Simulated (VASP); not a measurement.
# CsI (P4mm) in VASP: further runs, part 2 of 2

VASP 6.6.1. The steps go on from the part before.

## Step 4: Single point, PBE

INCAR reads:

```
ALGO = Normal ; EDIFF = 1E-6
ENCUT = 500 ; GGA = PE
GGA_COMPAT = False ; ISIF = 2
ISMEAR = 0 ; LASPH = True
LCHARG = False ; LREAL = False
LWAVE = False ; NBANDS = 15
NELM = 120 ; PREC = Accurate
SIGMA = 0.01
```

KPOINTS reads:

```
k-points
0
Gamma
  4 4 4
```

POSCAR reads:

```
CsI
1.0
    4.5667000000      0.0000000000      0.0000000000
    0.0000000000      4.5667000000      0.0000000000
    0.0000000000      0.0000000000      4.5667000000
Cs I
1 1
Direct
    0.0000000000      0.0000000000      0.0000000000
    0.5000000000      0.5000000000      0.5150000000
```

Potentials or basis: VASP PAW PBE potentials, release 64 (Cs_sv, I).

On the command line:

```
cat potpaw_PBE.64/Cs_sv/POTCAR potpaw_PBE.64/I/POTCAR > POTCAR
mpirun -np 1 vasp_std > vasp.out
```

OUTCAR:

```text
EDIFF = 1E-6
   ENCUT = 500
   GGA = PE
   ISIF = 2
   ISMEAR = 0
   LASPH = True
   LREAL = False
   NELM = 120
   PREC = Accurate

 ion  position               nearest neighbor table
   1  0.000  0.000  0.000-
   2  0.500  0.500  0.515-

  LATTYP: Found a simple cubic cell.
 ALAT       =     4.5667000000

  Lattice vectors:

 A1 = (   4.5667000000,   0.0000000000,   0.0000000000)
 A2 = (   0.0000000000,   4.5667000000,   0.0000000000)
 A3 = (   0.0000000000,   0.0000000000,   4.5667000000)

Analysis of symmetry for initial positions (statically):
=====================================================================
 Subroutine PRICEL returns:
 Original cell was already a primitive cell.

 Routine SETGRP: Setting up the symmetry group for a
 simple cubic supercell.

 Subroutine GETGRP returns: Found  8 space group operations
 (whereof  8 operations were pure point group operations)
 out of a pool of 48 trial point group operations.

The static configuration has the point symmetry C_4v.

Analysis of symmetry for dynamics (positions and initial velocities):
=====================================================================
 Subroutine PRICEL returns:
 Original cell was already a primitive cell.

 Routine SETGRP: Setting up the symmetry group for a
 simple cubic supercell.

 Subroutine GETGRP returns: Found  8 space group operations
 (whereof  8 operations were pure point group operations)
 out of a pool of 48 trial point group operations.

The dynamic configuration has the point symmetry C_4v.

 Subroutine INISYM returns: Found  8 space group operations
 (whereof  8 operations are pure point group operations),
 and found     1 'primitive' translations

----------------------------------------------------------------------------------------

                                     Primitive cell

  volume of cell :      95.2374

  direct lattice vectors                    reciprocal lattice vectors
     4.566700000  0.000000000  0.000000000     0.218976504  0.000000000  0.000000000
     0.000000000  4.566700000  0.000000000     0.000000000  0.218976504  0.000000000
     0.000000000  0.000000000  4.566700000     0.000000000  0.000000000  0.218976504

  length of vectors
     4.566700000  4.566700000  4.566700000     0.218976504  0.218976504  0.218976504

  position of ions in fractional coordinates (direct lattice)
     0.000000000  0.000000000  0.000000000
     0.500000000  0.500000000  0.515000000

  ion indices of the primitive-cell ions
   primitive index   ion index
                 1           1
                 2           2

----------------------------------------------------------------------------------------

 KPOINTS: k-points

Automatic generation of k-mesh.
 Grid dimensions read from file:
 generate k-points for:    4    4    4

 Generating k-lattice:

  Cartesian coordinates                     Fractional coordinates (reciprocal lattice)
     0.054744126  0.000000000  0.000000000     0.250000000  0.000000000  0.000000000
     0.000000000  0.054744126  0.000000000     0.000000000  0.250000000  0.000000000
     0.000000000  0.000000000  0.054744126     0.000000000  0.000000000  0.250000000

  Length of vectors
     0.054744126  0.054744126  0.054744126

  Shift w.r.t. Gamma in fractional coordinates (k-lattice)
     0.000000000  0.000000000  0.000000000

 Subroutine IBZKPT returns following result:
 ===========================================

 Found     18 irreducible k-points:

 Following reciprocal coordinates:
            Coordinates               Weight
  0.000000  0.000000  0.000000      1.000000
  0.250000  0.000000  0.000000      4.000000
  0.000000  0.000000  0.250000      2.000000
  0.500000  0.000000  0.000000      2.000000
  0.000000  0.000000  0.500000      1.000000
  0.250000  0.250000  0.000000      4.000000
[... 10 lines left out ...]
  0.250000  0.500000  0.500000      4.000000
  0.500000  0.500000  0.500000      1.000000
   k-points           NKPTS =     18   k-points in BZ     NKDIM =     18   number of bands    NBANDS=     15
   number of dos      NEDOS =    301   number of ions     NIONS =      2
   total plane-waves  NPLWV =  46656
   dimension x,y,z NGX =    36 NGY =   36 NGZ =   36
   dimension x,y,z NGXF=    72 NGYF=   72 NGZF=   72
   ions per type =               1   1
   NGX,Y,Z   is equivalent  to a cutoff of  13.11, 13.11, 13.11 a.u.
   NGXF,Y,Z  is equivalent  to a cutoff of  26.21, 26.21, 26.21 a.u.
 SYSTEM =  unknown system
   PREC   = accura    normal or accurate (medium, high low for compatibility)
   ISTART =      0    job   : 0-new  1-cont  2-samecut
   ICHARG =      2    charge: 1-file 2-atom 10-const
   ISPIN  =      1    spin polarized calculation?
   LNONCOLLINEAR =      F non collinear calculations
   LSORBIT =      F    spin-orbit coupling
   LASPH  =      T    aspherical Exc in radial PAW
   ENCUT  =  500.0 eV  36.75 Ry    6.06 a.u.   8.33  8.33  8.33*2*pi/ulx,y,z
   NELM   =    120;   NELMIN=  2; NELMDL= -5     # of ELM steps
   EDIFF  = 0.1E-05   stopping-criterion for ELM
   LREAL  =      F    real-space projection
   EDIFFG = 0.1E-04   stopping-criterion for IOM
   NSW    =      0    number of steps for IOM
   IBRION =     -1    ionic relax: 0-MD 1-quasi-New 2-CG
   NFREE  =      0    steps in history (QN), initial steepest desc. (CG)
   ISIF   =      2    stress and relaxation
   ISYM   =      2    0-nonsym 1-usesym 2-fastsym
   POTIM  = 0.5000    time-step for ionic-motion
   TEBEG  =    0.0;   TEEND  =   0.0 temperature during run
   PSTRESS=    0.0 pullay stress
   NELECT =      16.0000    total number of electrons
   NUPDOWN=      -1.0000    fix difference up-down
   EMIN   =  10.00;   EMAX   =-10.00  energy-range for DOS
   EFERMI =   0.00;   METHOD = LEGACY
   ISMEAR =     0;   SIGMA  =   0.01  broadening in eV -4-tet -1-fermi 0-gaus
   EFERMI_NEDOS =   21; number of points for ismear=-14 and -15
   IALGO  =     38    algorithm
   IMIX   =      4    mixing-type and parameters
     AMIX     =   0.40;   BMIX     =  1.00
     AMIX_MAG =   1.60;   BMIX_MAG =  1.00
  volume/ion in A,a.u.               =      47.62       321.35
  Fermi-wavevector in a.u.,A,eV,Ry     =   0.903328  1.707043 11.102385  0.816002
  Thomas-Fermi vector in A             =   2.026641
   LORBIT       =      0    0 simple, 1 ext, 2 COOP (PROOUT), +10 PAW based schemes
   GGA     = PE    functional components
   LHFCALC =     F    Hartree Fock is set to
   AEXX    =    0.0000 exact exchange contribution
   IVDW    =     0    specifies the selected vdW correction
   LEPSILON=     F    determine dielectric tensor
   LRPA    =     F    only Hartree local field effects (RPA)
 non-spin polarized calculation
 Gauss-broadening in eV      SIGMA  =   0.01
  energy-cutoff  :      500.00
  volume of cell :       95.24
 maximum number of plane-waves:      2469
 NGX is ok and might be reduce to    36
   NGX = 17   NGY = 17   NGZ = 17

 number of electron      16.0000003 magnetization

 Free energy of the ion-electron system (eV)
  ---------------------------------------------------
  ext. energy  EPLUGINS =         0.00000000
  ---------------------------------------------------
  free energy    TOTEN  =        -5.42281058 eV

  energy without entropy =       -5.42281058  energy(sigma->0) =       -5.42281058

 E-fermi :   0.8689     XC(G=0):  -7.7670

 val. band max:        0.8149741789   @ k =   0.5000   0.5000   0.0000
 cond. band min:       4.6903823271   @ k =   0.0000   0.0000   0.0000
 fundamental gap:      3.8754081482
 Fermi energy:         0.8689041909

 k-point     1 :       0.0000    0.0000    0.0000
  band No.  band energies     occupation
      1     -19.5772      2.00000
      2      -9.8417      2.00000
      3      -6.2781      2.00000
      4      -6.2781      2.00000
      5      -6.2774      2.00000
      6       0.7243      2.00000
      7       0.7265      2.00000
      8       0.7265      2.00000
      9       4.6904      0.00000
     10       4.9932      0.00000
     11       5.0028      0.00000
     12       8.5711      0.00000
     13       8.5779      0.00000
     14       8.5779      0.00000
[... 293 lines left out ...]
      2      -9.5671      2.00000
      3      -6.5298      2.00000
      4      -6.5298      2.00000
      5      -6.5294      2.00000
      6      -0.4929      2.00000
      7      -0.4920      2.00000
      8      -0.4920      2.00000
      9       7.9671      0.00000
     10       7.9671      0.00000
     11       7.9915      0.00000
     12       8.6783      0.00000
     13       8.6994      0.00000
     14       8.6994      0.00000
     15      10.6049      0.00000

------------------------ aborting loop because EDIFF is reached ----------------------------------------

  FORCE on cell =-STRESS in cart. coord.  units (eV):
  Direction    XX          YY          ZZ          XY          YZ          ZX
  --------------------------------------------------------------------------------------
  -------------------------------------------------------------------------------------
  Total        0.4905069      0.4905069      0.4853705      0.0000000     -0.0000000      0.0000000
  in kB        8.2517920      8.2517920      8.1653825      0.0000000     -0.0000000      0.0000000
  external PRESSURE =       8.2229889 kB  Pullay stress =       0.0000000 kB

 VOLUME and BASIS-vectors are now :
 -----------------------------------------------------------------------------
  energy-cutoff  :      500.00
  volume of cell :       95.24
      direct lattice vectors                 reciprocal lattice vectors
     4.566700000  0.000000000  0.000000000     0.218976504  0.000000000  0.000000000
     0.000000000  4.566700000  0.000000000     0.000000000  0.218976504  0.000000000
     0.000000000  0.000000000  4.566700000     0.000000000  0.000000000  0.218976504

 POSITION                                       TOTAL-FORCE (eV/Angst)
 -----------------------------------------------------------------------------------
      0.00000      0.00000      0.00000        -0.000000      0.000000      0.054062
      2.28335      2.28335      2.35185         0.000000     -0.000000     -0.054062
 -----------------------------------------------------------------------------------
    total drift:                               -0.000000      0.000000     -0.000046

  FREE ENERGIE OF THE ION-ELECTRON SYSTEM (eV)
  ---------------------------------------------------
  free  energy   TOTEN  =        -5.4228105762 eV

  energy  without entropy=       -5.4228105762  energy(sigma->0) =       -5.42281058
```

OSZICAR:

```text
N       E                     dE             d eps       ncg     rms          rms(c)
DAV:   1     0.858309854513E+02    0.85831E+02   -0.60133E+03   540   0.858E+02
DAV:   2     0.152418965533E+01   -0.84307E+02   -0.78227E+02   786   0.142E+02
DAV:   3    -0.546812329520E+01   -0.69923E+01   -0.69674E+01   722   0.446E+01
DAV:   4    -0.556202552716E+01   -0.93902E-01   -0.93894E-01   642   0.624E+00
DAV:   5    -0.556314214726E+01   -0.11166E-02   -0.11166E-02   730   0.681E-01    0.160E+00
DAV:   6    -0.544339105242E+01    0.11975E+00   -0.94209E-02   652   0.154E+00    0.112E+00
DAV:   7    -0.541903215234E+01    0.24359E-01   -0.98567E-02   659   0.153E+00    0.613E-01
DAV:   8    -0.542302238868E+01   -0.39902E-02   -0.12811E-02   596   0.608E-01    0.122E-01
DAV:   9    -0.542273152089E+01    0.29087E-03   -0.54324E-04   736   0.124E-01    0.546E-02
DAV:  10    -0.542281417673E+01   -0.82656E-04   -0.25801E-04   589   0.871E-02    0.353E-02
DAV:  11    -0.542280968845E+01    0.44883E-05   -0.11632E-05   694   0.163E-02    0.132E-02
DAV:  12    -0.542281073180E+01   -0.10434E-05   -0.33019E-06   680   0.121E-02    0.215E-03
DAV:  13    -0.542281057620E+01    0.15560E-06   -0.29075E-07   501   0.279E-03
   1 F= -.54228106E+01 E0= -.54228106E+01  d E =-.291363E-16
```

stdout:

```text
POSCAR found type information on POSCAR CsI
 POSCAR found :  2 types and       2 ions
 scaLAPACK will be used
 LDA part: xc-table for (Slater+PW92), standard interpolation
 POSCAR, INCAR and KPOINTS ok, starting setup
 FFT: planning ... GRIDC
 FFT: planning ... GRID_SOFT
 FFT: planning ... GRID
 WAVECAR not read
 entering main loop
```

Wall time 35 s (1 thread of Intel Xeon 8259CL, shared host); peak memory 0.21 GiB.

What came out:

```
Free energy            : -5.4228 eV
Pressure               : 0.8 GPa
Largest force          : 0.054 eV/Å
Band gap on the k mesh : 3.88 eV (least direct gap 3.96 eV)
```

Forces on the atoms (eV/Å):
```
Cs   0.000  0.000  0.054
I    0.000  0.000 -0.054
```

Levels at points of the mesh, in eV from the valence-band top:
| k point | band 4 | band 5 | band 6 | band 7 | band 8 | band 9 | band 10 | band 11 | band 12 | band 13 |
| --- | --- | --- | --- | --- | --- | --- | --- | --- | --- | --- |
| (0.00, 0.00, 0.00) | -7.09 | -7.09 | -0.09 | -0.09 | -0.09 | 3.88 | 4.18 | 4.19 | 7.76 | 7.76 |
| (0.50, 0.00, 0.00) | -7.03 | -7.03 | -1.56 | -0.24 | -0.24 | 5.19 | 6.48 | 6.73 | 6.80 | 7.90 |
| (0.00, 0.00, 0.50) | -7.03 | -7.03 | -1.56 | -0.24 | -0.24 | 5.19 | 6.49 | 6.74 | 6.82 | 7.89 |
| (0.50, 0.50, 0.00) | -7.46 | -6.99 | -0.86 | -0.86 | 0.00 | 4.24 | 4.93 | 6.10 | 6.10 | 9.53 |
| (0.00, 0.50, 0.50) | -7.45 | -6.99 | -0.86 | -0.86 | 0.00 | 4.24 | 4.92 | 6.10 | 6.10 | 9.51 |
| (0.50, 0.50, 0.50) | -7.34 | -7.34 | -1.31 | -1.31 | -1.31 | 7.15 | 7.15 | 7.18 | 7.86 | 7.88 |

Caveat: spin-orbit coupling is left out, which moves the levels of the heavy elements.

## Step 5: Overview

```tsv
cell	gap on the mesh (eV)	pressure (GPa)	largest force (eV/Å)
as given, atomic positions A	3.87	0.8	0.02
as given, atomic positions B	3.87	0.8	0.04
as given, atomic positions C	3.88	0.8	0.05
```

Alike in all rows: task single point; level PBE; potentials or basis VASP PAW PBE potentials, release 64 (Cs_sv, I); no spin polarisation; k mesh 4 × 4 × 4; cutoff (eV) 500; smearing gaussian 0.01 eV.

Caveats: spin-orbit coupling is left out, which moves the levels of the heavy elements.

Total energies depend on the potentials used, so only differences within one code and one set of settings carry meaning.
